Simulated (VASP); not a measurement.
Set up this calculation in VASP 6.6.1, as the native input.

```
Task                   : single point
Functional             : r2SCAN
Potentials or basis    : VASP PAW PBE potentials, release 64 (Sr_sv, Cl)
Cutoff                 : 520 eV
k mesh                 : 6 × 6 × 6
Occupations            : gaussian, width 0.01 eV
Spin                   : no spin polarisation
Dipole correction      : no
Further INCAR settings : ALGO = Normal; EDIFF = 1e-07; NBANDS = 19
```

The system is SrCl2.

```
Sr Cl
1.0
     0.00000    3.59314    3.59314
     3.59314    0.00000    3.59314
     3.59314    3.59314    0.00000
Sr Cl
1 2
Direct
  0.00000 0.00000 0.00000
  0.25000 0.25000 0.25000
  0.75000 0.75000 0.75000
```

This cell differs from its parent crystal: strain +2.7%.

These files were run (other wordings do the same):

POSCAR

```
SrCl2
1.0
    0.0000000000      3.5931368120      3.5931368120
    3.5931368120      0.0000000000      3.5931368120
    3.5931368120      3.5931368120      0.0000000000
Sr Cl
1 2
Direct
    0.0000000000      0.0000000000      0.0000000000
    0.2500000000      0.2500000000      0.2500000000
    0.7500000000      0.7500000000      0.7500000000
```

INCAR.step1

```
PREC = Accurate ; ENCUT = 520
ISMEAR = 0 ; SIGMA = 0.01
LREAL = F ; LASPH = T
NELM = 80 ; NBANDS = 19
GGA = PE ; ALGO = Normal
EDIFF = 1E-4 ; LWAVE = T
LCHARG = F
```

INCAR.step2

```
PREC = Accurate ; ENCUT = 520
EDIFF = 1E-7 ; ISMEAR = 0
SIGMA = 0.01 ; LREAL = F
LASPH = T ; NELM = 80
ALGO = Normal ; ISIF = 2
LWAVE = F ; LCHARG = T
METAGGA = R2SCAN ; LMIXTAU = T
LELF = T ; LVHAR = T
NBANDS = 19 ; ISTART = 1
```

KPOINTS

```
Automatic mesh
0
Gamma
  6 6 6
```

Potentials or basis: VASP PAW PBE potentials, release 64 (Sr_sv, Cl).

Launch:

```sh
$ cat potpaw_PBE.64/Sr_sv/POTCAR potpaw_PBE.64/Cl/POTCAR > POTCAR
$ cp INCAR.step1 INCAR
$ mpirun -np 1 vasp_std > vasp.out
$ cp INCAR.step2 INCAR
$ mpirun -np 1 vasp_std > vasp.out
```

It gave:

| Property | Result |
| --- | --- |
| Pressure | -2.5 GPa |
| Band gap on the k mesh | 5.64 eV (least direct gap 5.95 eV) |

Caveat: the cell differs from its parent crystal (strain +2.7%); the PAW data sets were made with another functional, which shifts forces and pressure a little.

Wall time 2.3 min on 1 thread of AMD EPYC 7R13, with other jobs on the host, peak memory 0.27 GiB.
